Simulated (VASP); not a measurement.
# MgSe (F-43m) in VASP: further runs

MgSe is run at these levels: PBE; tasks: single point.

Program: VASP 6.6.1. These are calculated values, not measurements. Logs are shortened: lines on timing, memory, paths and dates and some standing lists are left out, and cuts for length are marked.

### 1 The cell of the first run

It takes space group F-43m (No. 216, cubic). The conventional cell has a = 5.934 Å, b = 5.934 Å, c = 5.934 Å, α = 90.00°, β = 90.00°, γ = 90.00°. Mg (site symmetry -43m) has 4 Se at 2.57 Å within 3.4 Å. Within 3.4 Å of Se (site symmetry -43m) lie 4 Mg at 2.57 Å.

### 2 Single point, PBE (26.12 Å³/atom)

File INCAR:

```
PREC     = Accurate       # precision mode
ENCUT    = 600            # plane-wave cutoff, eV
EDIFF    = 1E-6           # SCF threshold, eV
ISMEAR   = 0              # smearing method
SIGMA    = 0.02           # smearing width, eV
LREAL    = F              # projectors in reciprocal space
LASPH    = T              # aspherical terms in the spheres
NELM     = 120            # most SCF steps
ALGO     = Normal         # electronic algorithm
ISIF     = 2              # what is computed and relaxed
LWAVE    = F              # write WAVECAR
LCHARG   = F              # write CHGCAR
GGA      = PE             # functional
NBANDS   = 11             # bands
GGA_COMPAT= F
```

File KPOINTS:

```
regular mesh
0
Gamma
  8 8 8
```

File POSCAR:

```
MgSe
1.0
    0.0000000000      2.9672187926      2.9672187926
    2.9672187926      0.0000000000      2.9672187926
    2.9672187926      2.9672187926      0.0000000000
Mg Se
1 1
Direct
    0.0000000000      0.0000000000      0.0000000000
    0.2500000000      0.2500000000      0.2500000000
```

Potentials or basis: VASP PAW PBE potentials, release 64 (Mg, Se).

Launch:

```sh
cat potpaw_PBE.64/Mg/POTCAR potpaw_PBE.64/Se/POTCAR > POTCAR
mpirun -np 1 vasp_std > vasp.out
```

OUTCAR:

```text
PREC = Accurate
   ENCUT = 600
   EDIFF = 1E-6
   ISMEAR = 0
   LREAL = F
   LASPH = T
   NELM = 120
   ISIF = 2
   GGA = PE

 ion  position               nearest neighbor table
   1  0.000  0.000  0.000-   2 2.57   2 2.57   2 2.57   2 2.57
   2  0.250  0.250  0.250-   1 2.57   1 2.57   1 2.57   1 2.57

  LATTYP: Found a face centered cubic cell.
 ALAT       =     5.9344375852

  Lattice vectors:

 A1 = (   0.0000000000,   2.9672187926,   2.9672187926)
 A2 = (   2.9672187926,   0.0000000000,   2.9672187926)
 A3 = (   2.9672187926,   2.9672187926,   0.0000000000)

Analysis of symmetry for initial positions (statically):
=====================================================================
 Subroutine PRICEL returns:
 Original cell was already a primitive cell.

 Routine SETGRP: Setting up the symmetry group for a
 face centered cubic supercell.

 Subroutine GETGRP returns: Found 24 space group operations
 (whereof 24 operations were pure point group operations)
 out of a pool of 48 trial point group operations.

The static configuration has the point symmetry T_d .

Analysis of symmetry for dynamics (positions and initial velocities):
=====================================================================
 Subroutine PRICEL returns:
 Original cell was already a primitive cell.

 Routine SETGRP: Setting up the symmetry group for a
 face centered cubic supercell.

 Subroutine GETGRP returns: Found 24 space group operations
 (whereof 24 operations were pure point group operations)
 out of a pool of 48 trial point group operations.

The dynamic configuration has the point symmetry T_d .

 Subroutine INISYM returns: Found 24 space group operations
 (whereof 24 operations are pure point group operations),
 and found     1 'primitive' translations

----------------------------------------------------------------------------------------

                                     Primitive cell

  volume of cell :      52.2491

  direct lattice vectors                    reciprocal lattice vectors
     0.000000000  2.967218793  2.967218793    -0.168507965  0.168507965  0.168507965
     2.967218793  0.000000000  2.967218793     0.168507965 -0.168507965  0.168507965
     2.967218793  2.967218793  0.000000000     0.168507965  0.168507965 -0.168507965

  length of vectors
     4.196281059  4.196281059  4.196281059     0.291864357  0.291864357  0.291864357

  position of ions in fractional coordinates (direct lattice)
     0.000000000  0.000000000  0.000000000
     0.250000000  0.250000000  0.250000000

  ion indices of the primitive-cell ions
   primitive index   ion index
                 1           1
                 2           2

----------------------------------------------------------------------------------------

 KPOINTS: regular mesh

Automatic generation of k-mesh.
 Grid dimensions read from file:
 generate k-points for:    8    8    8

 Generating k-lattice:

  Cartesian coordinates                     Fractional coordinates (reciprocal lattice)
    -0.021063496  0.021063496  0.021063496     0.125000000  0.000000000  0.000000000
     0.021063496 -0.021063496  0.021063496     0.000000000  0.125000000  0.000000000
     0.021063496  0.021063496 -0.021063496     0.000000000  0.000000000  0.125000000

  Length of vectors
     0.036483045  0.036483045  0.036483045

  Shift w.r.t. Gamma in fractional coordinates (k-lattice)
     0.000000000  0.000000000  0.000000000

 Subroutine IBZKPT returns following result:
 ===========================================

 Found     29 irreducible k-points:

 Following reciprocal coordinates:
            Coordinates               Weight
  0.000000  0.000000  0.000000      1.000000
  0.125000  0.000000  0.000000      8.000000
  0.250000  0.000000  0.000000      8.000000
  0.375000  0.000000  0.000000      8.000000
  0.500000  0.000000  0.000000      4.000000
  0.125000  0.125000  0.000000      6.000000
[... 16 lines left out ...]
  0.500000  0.250000  0.125000     48.000000
 -0.375000  0.250000  0.125000     24.000000
 [... further k-points ...]
   k-points           NKPTS =     29   k-points in BZ     NKDIM =     29   number of bands    NBANDS=     11
   number of dos      NEDOS =    301   number of ions     NIONS =      2
   total plane-waves  NPLWV =  46656
   dimension x,y,z NGX =    36 NGY =   36 NGZ =   36
   dimension x,y,z NGXF=    72 NGYF=   72 NGZF=   72
   ions per type =               1   1
   NGX,Y,Z   is equivalent  to a cutoff of  14.26, 14.26, 14.26 a.u.
   NGXF,Y,Z  is equivalent  to a cutoff of  28.52, 28.52, 28.52 a.u.
 SYSTEM =  unknown system
   PREC   = accura    normal or accurate (medium, high low for compatibility)
   ISTART =      0    job   : 0-new  1-cont  2-samecut
   ICHARG =      2    charge: 1-file 2-atom 10-const
   ISPIN  =      1    spin polarized calculation?
   LNONCOLLINEAR =      F non collinear calculations
   LSORBIT =      F    spin-orbit coupling
   LASPH  =      T    aspherical Exc in radial PAW
   ENCUT  =  600.0 eV  44.10 Ry    6.64 a.u.   8.38  8.38  8.38*2*pi/ulx,y,z
   NELM   =    120;   NELMIN=  2; NELMDL= -5     # of ELM steps
   EDIFF  = 0.1E-05   stopping-criterion for ELM
   LREAL  =      F    real-space projection
   EDIFFG = 0.1E-04   stopping-criterion for IOM
   NSW    =      0    number of steps for IOM
   IBRION =     -1    ionic relax: 0-MD 1-quasi-New 2-CG
   NFREE  =      0    steps in history (QN), initial steepest desc. (CG)
   ISIF   =      2    stress and relaxation
   ISYM   =      2    0-nonsym 1-usesym 2-fastsym
   POTIM  = 0.5000    time-step for ionic-motion
   TEBEG  =    0.0;   TEEND  =   0.0 temperature during run
   PSTRESS=    0.0 pullay stress
   NELECT =       8.0000    total number of electrons
   NUPDOWN=      -1.0000    fix difference up-down
   EMIN   =  10.00;   EMAX   =-10.00  energy-range for DOS
   EFERMI =   0.00;   METHOD = LEGACY
   ISMEAR =     0;   SIGMA  =   0.02  broadening in eV -4-tet -1-fermi 0-gaus
   EFERMI_NEDOS =   21; number of points for ismear=-14 and -15
   IALGO  =     38    algorithm
   IMIX   =      4    mixing-type and parameters
     AMIX     =   0.40;   BMIX     =  1.00
     AMIX_MAG =   1.60;   BMIX_MAG =  1.00
  volume/ion in A,a.u.               =      26.12       176.30
  Fermi-wavevector in a.u.,A,eV,Ry     =   0.875814  1.655049 10.436353  0.767050
  Thomas-Fermi vector in A             =   1.995537
   LORBIT       =      0    0 simple, 1 ext, 2 COOP (PROOUT), +10 PAW based schemes
   GGA     = PE    functional components
   LHFCALC =     F    Hartree Fock is set to
   AEXX    =    0.0000 exact exchange contribution
   IVDW    =     0    specifies the selected vdW correction
   LEPSILON=     F    determine dielectric tensor
   LRPA    =     F    only Hartree local field effects (RPA)
 non-spin polarized calculation
 Gauss-broadening in eV      SIGMA  =   0.02
  energy-cutoff  :      600.00
  volume of cell :       52.25
 maximum number of plane-waves:      1807
 NGX is ok and might be reduce to    36
   NGX = 17   NGY = 17   NGZ = 17

 number of electron       8.0000000 magnetization

 Free energy of the ion-electron system (eV)
  ---------------------------------------------------
  ext. energy  EPLUGINS =         0.00000000
  ---------------------------------------------------
  free energy    TOTEN  =        -7.51329801 eV

  energy without entropy =       -7.51329801  energy(sigma->0) =       -7.51329801

 E-fermi :   0.8538     XC(G=0):  -8.2063

 val. band max:        0.7058666807   @ k =   0.0000   0.0000   0.0000
 cond. band min:       3.3730946829   @ k =   0.0000   0.0000   0.0000
 fundamental gap:      2.6672280022
 Fermi energy:         0.8538124687

 k-point     1 :       0.0000    0.0000    0.0000
  band No.  band energies     occupation
      1     -10.9154      2.00000
      2       0.7059      2.00000
      3       0.7059      2.00000
      4       0.7059      2.00000
      5       3.3731      0.00000
      6       7.8359      0.00000
      7       7.8359      0.00000
      8       7.8359      0.00000
      9      11.0083      0.00000
     10      11.0083      0.00000
     11      12.4152      0.00000

 k-point     2 :       0.1250    0.0000    0.0000
  band No.  band energies     occupation
      1     -10.8417      2.00000
      2      -0.0687      2.00000
      3       0.6452      2.00000
      4       0.6452      2.00000
      5       4.1123      0.00000
      6       7.6719      0.00000
      7       8.0116      0.00000
      8       8.0116      0.00000
      9      10.4692      0.00000
     10      10.4692      0.00000
     11      12.4161      0.00000

 k-point     3 :       0.2500    0.0000    0.0000
  band No.  band energies     occupation
      1     -10.6523      2.00000
      2      -1.2754      2.00000
      3       0.5093      2.00000
      4       0.5093      2.00000
      5       4.9085      0.00000
      6       7.8956      0.00000
      7       8.0946      0.00000
      8       8.0946      0.00000
      9      10.4520      0.00000
     10      10.4520      0.00000
     11      11.6091      0.00000

 k-point     4 :       0.3750    0.0000    0.0000
  band No.  band energies     occupation
      1     -10.4437      2.00000
      2      -2.1823      2.00000
      3       0.3858      2.00000
      4       0.3858      2.00000
      5       4.9983      0.00000
      6       7.7997      0.00000
      7       7.7997      0.00000
      8       8.6583      0.00000
      9      11.6184      0.00000
     10      11.7017      0.00000
     11      11.7017      0.00000

 k-point     5 :       0.5000    0.0000    0.0000
  band No.  band energies     occupation
      1     -10.3504      2.00000
      2      -2.5185      2.00000
      3       0.3378      2.00000
      4       0.3378      2.00000
      5       4.9503      0.00000
      6       7.6476      0.00000
      7       7.6476      0.00000
      8       8.9124      0.00000
      9      12.3220      0.00000
     10      13.5176      0.00000
     11      13.5176      0.00000
[... 211 lines left out ...]
 k-point    21 :       0.5000    0.5000    0.0000
  band No.  band energies     occupation
      1     -10.1659      2.00000
      2      -2.2464      2.00000
      3      -0.4088      2.00000
      4      -0.4088      2.00000
      5       4.1374      0.00000
      6       5.6052      0.00000
      7      11.4747      0.00000
      8      12.0235      0.00000
      9      12.0235      0.00000
     10      14.3078      0.00000
     11      14.3078      0.00000

 k-point    22 :       0.3750    0.2500    0.1250
  band No.  band energies     occupation
      1     -10.5063      2.00000
      2      -1.4929      2.00000
      3      -0.2108      2.00000
      4       0.2843      2.00000
      5       5.8381      0.00000
      6       6.7929      0.00000
      7       7.6890      0.00000
      8       9.1406      0.00000
      9       9.7981      0.00000
     10      12.3467      0.00000
     11      14.0002      0.00000

 k-point    23 :       0.5000    0.2500    0.1250
  band No.  band energies     occupation
      1     -10.3337      2.00000
      2      -1.9824      2.00000
      3      -0.5797      2.00000
      4       0.0952      2.00000
      5       6.0994      0.00000
      6       6.7718      0.00000
      7       7.9741      0.00000
      8       9.0996      0.00000
      9      10.8537      0.00000
     10      12.9481      0.00000
     11      13.9183      0.00000

 k-point    24 :      -0.3750    0.2500    0.1250
  band No.  band energies     occupation
      1     -10.2578      2.00000
      2      -2.1889      2.00000
      3      -0.6909      2.00000
      4      -0.0042      2.00000
      5       6.1486      0.00000
      6       6.5471      0.00000
      7       8.8169      0.00000
      8       9.0751      0.00000
      9      10.9925      0.00000
     10      12.6391      0.00000
     11      14.1965      0.00000

 [... further k-points ...]
[... 5 lines left out ...]
  --------------------------------------------------------------------------------------
  -------------------------------------------------------------------------------------
  Total        0.4627699      0.4627699      0.4627699      0.0000000     -0.0000000      0.0000000
  in kB       14.1904767     14.1904767     14.1904767      0.0000000     -0.0000000      0.0000000
  external PRESSURE =      14.1904767 kB  Pullay stress =       0.0000000 kB

 VOLUME and BASIS-vectors are now :
 -----------------------------------------------------------------------------
  energy-cutoff  :      600.00
  volume of cell :       52.25
      direct lattice vectors                 reciprocal lattice vectors
     0.000000000  2.967218793  2.967218793    -0.168507965  0.168507965  0.168507965
     2.967218793  0.000000000  2.967218793     0.168507965 -0.168507965  0.168507965
     2.967218793  2.967218793  0.000000000     0.168507965  0.168507965 -0.168507965

 POSITION                                       TOTAL-FORCE (eV/Angst)
 -----------------------------------------------------------------------------------
      0.00000      0.00000      0.00000        -0.000000     -0.000000      0.000000
      1.48361      1.48361      1.48361         0.000000      0.000000     -0.000000
 -----------------------------------------------------------------------------------
    total drift:                                0.000000      0.000000      0.000000

  FREE ENERGIE OF THE ION-ELECTRON SYSTEM (eV)
  ---------------------------------------------------
  free  energy   TOTEN  =        -7.5132980093 eV

  energy  without entropy=       -7.5132980093  energy(sigma->0) =       -7.51329801
```

Wall time 10 s (1 thread of AMD EPYC 9R45 (Zen 5), shared host); peak memory 0.19 GiB.

What came out:

```
Free energy            : -7.5133 eV
Pressure               : 1.4 GPa
Band gap on the k mesh : 2.67 eV
```

### 3 Single point, PBE

This run uses another cell than the first one, of 26.93 Å³/atom.

File INCAR:

```
PREC     = Accurate       # precision mode
ENCUT    = 600            # plane-wave cutoff, eV
EDIFF    = 1E-6           # SCF threshold, eV
ISMEAR   = 0              # smearing method
SIGMA    = 0.02           # smearing width, eV
LREAL    = False          # projectors in reciprocal space
LASPH    = True           # aspherical terms in the spheres
NELM     = 120            # most SCF steps
ALGO     = Normal         # electronic algorithm
ISIF     = 2              # what is computed and relaxed
LWAVE    = False          # write WAVECAR
LCHARG   = False          # write CHGCAR
GGA      = PE             # functional
NBANDS   = 11             # bands
GGA_COMPAT= False
```

File KPOINTS:

```
Automatic mesh
0
Gamma
  8 8 8
```

File POSCAR:

```
MgSe
1.0
    0.0000000000      2.9974986268      2.9974986268
    2.9974986268      0.0000000000      2.9974986268
    2.9974986268      2.9974986268      0.0000000000
Mg Se
1 1
Direct
    0.0000000000      0.0000000000      0.0000000000
    0.2500000000      0.2500000000      0.2500000000
```

Potentials or basis: VASP PAW PBE potentials, release 64 (Mg, Se).

Launch:

```sh
cat potpaw_PBE.64/Mg/POTCAR potpaw_PBE.64/Se/POTCAR > POTCAR
mpirun -np 1 vasp_std > vasp.out
```

Run time: 10 s. Hardware: 1 thread of AMD EPYC 9R45 (Zen 5), shared host; peak memory 0.18 GiB.

It converged, with:

```yaml
Free_energy: -7.5200 eV
Pressure: 0.0 GPa
Band_gap_on_the_k_mesh: 2.54 eV
```

Levels at points of the mesh, in eV from the valence-band top:
```
           k point  band 1  band 2  band 3  band 4  band 5  band 6  band 7  band 8  band 9
(0.00, 0.00, 0.00)  -11.53    0.00    0.00    0.00    2.54    7.05    7.05    7.05   10.23
(0.50, 0.00, 0.00)  -11.00   -3.12   -0.36   -0.36    4.14    6.90    6.90    8.09   11.41
(0.50, 0.50, 0.00)  -10.83   -2.86   -1.07   -1.07    3.46    4.86   10.49   11.09   11.09
```
